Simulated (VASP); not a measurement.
Input of a VASP 6.6.1 run:

INCAR

```
SYSTEM = N
ALGO = Normal
EDIFF = 1E-6
ENCUT = 520
GGA = PS
ISIF = 2
ISMEAR = 0
LASPH = .TRUE.
LCHARG = .TRUE.
LELF = .TRUE.
LREAL = .FALSE.
LVHAR = .TRUE.
LWAVE = .FALSE.
NBANDS = 12
NELM = 80
PREC = Accurate
SIGMA = 0.1
```

Contents of KPOINTS:

```
k-points
0
G
  10 10 6
  0 0 0
```

Contents of POSCAR:

```
N
1.0
    3.7714399643      0.1904500066     -0.1257086171
   -1.7207854383      3.3613919565     -0.1257141486
   -0.2040296000     -0.3534000000      5.9235730000
N
2
Direct
    0.3381061358      0.6618938642      0.2500000000
    0.6618938642      0.3381061358      0.7500000000
```

Potentials or basis: VASP PAW PBE potentials, release 64 (N).

Launch:

```sh
$ cat potpaw_PBE.64/N/POTCAR > POTCAR
$ mpirun -np 1 vasp_std > vasp.out
```

Problem. Predict the band gap on the k mesh.

Solution. Zero (bands 5 and 6 overlap by 0.41 eV).

Problem. What does it give for the pressure?

Solution. -5.8 GPa.

Problem. Estimate the largest force.

Solution. 0.093 eV/Å.

Stress tensor (GPa, compression positive):
```
-5.75  0.77 -0.45
 0.77 -4.86 -0.79
-0.45 -0.79 -6.79
```

Caveat: the cell differs from its parent crystal (strained and its atoms moved); the cell stands under tension; the nearest neighbours stand farther apart than a usual bond; the PAW data sets were made with another functional, which shifts forces and pressure a little; this functional lacks dispersion, which binds layers or chains, so the pressure and a relaxed spacing across them are unreliable.

Run time: the PBEsol single point behind this (2 atoms in its input) needed 64 s on one MPI rank of Intel Xeon Platinum 8488C (Sapphire Rapids). The host was shared with other jobs.
